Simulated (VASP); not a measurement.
Input of a VASP 6.6.1 run:

INCAR

```
SYSTEM = Ba
PREC = Accurate ; ENCUT = 520
EDIFF = 1E-7 ; ISMEAR = 0
SIGMA = 0.1 ; LREAL = .FALSE.
LASPH = .TRUE. ; NELM = 80
ALGO = Fast ; ISIF = 2
LWAVE = .FALSE. ; LCHARG = .FALSE.
GGA = PE ; NBANDS = 28
```

The input KPOINTS:

```
Automatic mesh
0
G
  12 12 4
  0 0 0
```

The input POSCAR:

```
Ba
1.0
    4.4958571134      0.0000000000      0.0000000000
   -2.2479285567      3.8935264720      0.0000000000
    0.0000000000      0.0000000000     14.6845035252
Ba
4
Direct
    0.0000000000      0.0000000000      0.0000000000
    0.3333333333      0.6666666667      0.2500000000
    0.0000000000      0.0000000000      0.5000000000
    0.6666666667      0.3333333333      0.7500000000
```

Potentials or basis: VASP PAW PBE potentials, release 64 (Ba_sv).

Launch:

```bash
$ cat potpaw_PBE.64/Ba_sv/POTCAR > POTCAR
$ mpirun -np 1 vasp_std > vasp.out
```

**Question.** Estimate the pressure.

**Answer.** 0.0 GPa.

**Question.** Estimate the band gap on the k mesh.

**Answer.** Zero (bands 20 and 21 overlap by 0.12 eV).

Caveat: spin-orbit coupling is left out, which moves the levels of the heavy elements.

The PBE single point behind this (4 atoms in its input) needed 4.3 min (wall time) on one MPI rank of Intel Xeon 6975P-C (Granite Rapids). The host was shared, so the time is rough.
